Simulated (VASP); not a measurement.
Wanted: the native input for a VASP 6.6.1 run.

- Task: relaxation of cell and atoms
- Functional: PBE
- Potentials or basis: VASP PAW PBE potentials, release 64 (Co, Si)
- Cutoff: 600 eV
- k mesh: 15 × 15 × 15
- Occupations: fermi-dirac, width 0.08 eV
- Spin: no spin polarisation
- Dipole correction: no
- Further INCAR settings: ALGO = Normal; EDIFF = 1e-06; IBRION = 2; EDIFFG = -0.005; NSW = 60; ISIF = 3

The structure of CoSi (rocksalt type) lies in POSCAR:

```
CoSi
1.0
    0.0000000000      2.2923918786      2.2923918786
    2.2923918786      0.0000000000      2.2923918786
    2.2923918786      2.2923918786      0.0000000000
Co Si
1 1
Direct
    0.0000000000      0.0000000000      0.0000000000
    0.5000000000      0.5000000000      0.5000000000
```

One way to write it, as run:

INCAR

```
SYSTEM = CoSi
  ALGO = Normal
  EDIFF = 1E-6
  EDIFFG = -0.005
  ENCUT = 600
  GGA = PE
  IBRION = 2
  ISIF = 3
  ISMEAR = -1
  LASPH = .TRUE.
  LCHARG = .FALSE.
  LREAL = .FALSE.
  LWAVE = .FALSE.
  NELM = 60
  NSW = 60
  PREC = Accurate
  SIGMA = 0.08
```

KPOINTS

```
k-points
0
G
  15 15 15
  0 0 0
```

Potentials or basis: VASP PAW PBE potentials, release 64 (Co, Si).

Launch:

```bash
$ cat potpaw_PBE.64/Co/POTCAR potpaw_PBE.64/Si/POTCAR > POTCAR
$ mpirun -np 1 vasp_std > vasp.out
```

Results of the run:

```yaml
Relaxed_volume: 12.67 Å³/atom
Relaxed_cell: a = 3.297 Å, b = 3.297 Å, c = 3.297 Å, α = 60.00°, β = 60.00°, γ = 60.00°
Space_group_after_relaxing_to_0.1_Å: Fm-3m (No. 225)
Energy_gained_by_relaxing: 17.1 meV/atom
Ionic_steps: 6
Pressure_after_relaxing: 0.0 GPa
Band_gap_on_the_k_mesh: zero (an odd number of electrons rules out a gap without spin polarisation)
```

Caveat: the run has no spin polarisation.

Run time: 3.4 min on 1 thread of Intel(R) Xeon(R) Platinum 8175M CPU @ 2.50GHz (Skylake/Cascade Lake), on a shared host, peak memory 0.2 GiB.
